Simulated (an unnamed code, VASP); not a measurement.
**SiC in VASP and in the unnamed code**

```
Si C
1.0
     1.53890   -2.66750    0.00000
     1.53890    2.66750    0.00000
     0.00000    0.00000   15.12190
Si C
6 6
Direct
  0.16666 0.83334 0.85772
  0.83334 0.16666 0.35772
  0.50011 0.49989 0.52451
  0.49989 0.50011 0.02451
  0.83344 0.16656 0.69122
  0.16656 0.83344 0.19122
  0.50018 0.49982 0.64981
  0.49982 0.50018 0.14981
  0.16662 0.83338 0.98268
  0.83338 0.16662 0.48268
  0.83340 0.16660 0.81619
  0.16660 0.83340 0.31619
```

Alike in both runs: task electric field gradients; functional PBE; k mesh 10 × 10 × 2; occupations fermi-dirac, width 0.02 eV; no spin polarisation.

|  | VASP | unnamed code |
| --- | --- | --- |
| version | VASP 6.6.1 | unnamed code |
| potentials or method | VASP PAW PBE potentials, release 64 (Si, C) | plane-wave PAW, scalar-relativistic |
| plane-wave cutoff (eV) | 520 | 420 |
| valence electrons in the cell | 48 | 48 |

|  | VASP | unnamed code | unnamed code less VASP |
| --- | --- | --- | --- |
| gap on the k mesh at the Fermi level (eV) | 2.02 | 2.02 | +0.002 |
| pressure (GPa) | 3.2 | 3.2 | +0.06 |
| traceless stress, the component that is largest in VASP (GPa) | -0.32 | -0.32 | -0.001 |
| size of Vzz on the site where it differs most (V/Å²) | 2.6 | 2.4 | -0.20 |

Run times:

|  | VASP | unnamed code |
| --- | --- | --- |
| wall time | not given | 51 s |
| run on | 1 core | 1 thread |
| processor | Intel Xeon Platinum 8259CL (Skylake/Cascade Lake) | Intel Xeon Platinum 8259CL (Skylake/Cascade Lake) |
| launch command | `mpirun -np 1 vasp_std > vasp.out` | `dft run input.yaml --threads 1 --pin off --max-ram 3072MiB --backend cpu --events-out ev --progress --plain --runs-dir out` |

Each run was timed once on a host shared with other jobs, which can slow it. A run may also have computed things that aren't shown. The unnamed code was a development build.
